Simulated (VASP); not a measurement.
Wanted: the native input for a VASP 6.6.1 run.

| Property | Result |
| --- | --- |
| Task | single point |
| Functional | PBE |
| Potentials or basis | VASP PAW PBE potentials, release 64 (K_sv, Os) |
| Cutoff | 600 eV |
| k mesh | 4 × 4 × 4 |
| Occupations | gaussian, width 0.1 eV |
| Spin | no spin polarisation |
| Dipole correction | no |
| Further INCAR settings | ALGO = Normal; EDIFF = 1e-06; NBANDS = 20 |

The structure of K2Os lies in POSCAR:

```
K2Os
1.0
    0.0000000000      3.9534463804      3.9534463804
    3.9534463804      0.0000000000      3.9534463804
    3.9534463804      3.9534463804      0.0000000000
K Os
2 1
Direct
    0.2500000000      0.2500000000      0.2500000000
    0.7500000000      0.7500000000      0.7500000000
    0.0000000000      0.0000000000      0.0000000000
```

The cell was generated, and may not be a known phase.

The input as run:

INCAR

```
SYSTEM = K2Os
PREC = Accurate
ENCUT = 600
EDIFF = 1E-6
ISMEAR = 0
SIGMA = 0.1
LREAL = .FALSE.
LASPH = .TRUE.
NELM = 120
ALGO = Normal
ISIF = 2
LWAVE = .FALSE.
LCHARG = .FALSE.
GGA = PE
NBANDS = 20
GGA_COMPAT = .FALSE.
```

KPOINTS

```
regular mesh
0
G
  4 4 4
  0 0 0
```

Potentials or basis: VASP PAW PBE potentials, release 64 (K_sv, Os).

The run is started by

```bash
$ cat potpaw_PBE.64/K_sv/POTCAR potpaw_PBE.64/Os/POTCAR > POTCAR
$ mpirun -np 1 vasp_std > vasp.out
```

Results of the run:

| Quantity | Value |
| --- | --- |
| Pressure | 0.0 GPa |
| Band gap on the k mesh | zero (bands 13 and 14 overlap by 0.06 eV) |

Caveat: spin-orbit coupling is left out, which moves the levels of the heavy elements.

Run time: 33 s on 1 thread of Intel Xeon 8481C, with other jobs on the host, peak memory 0.32 GiB.
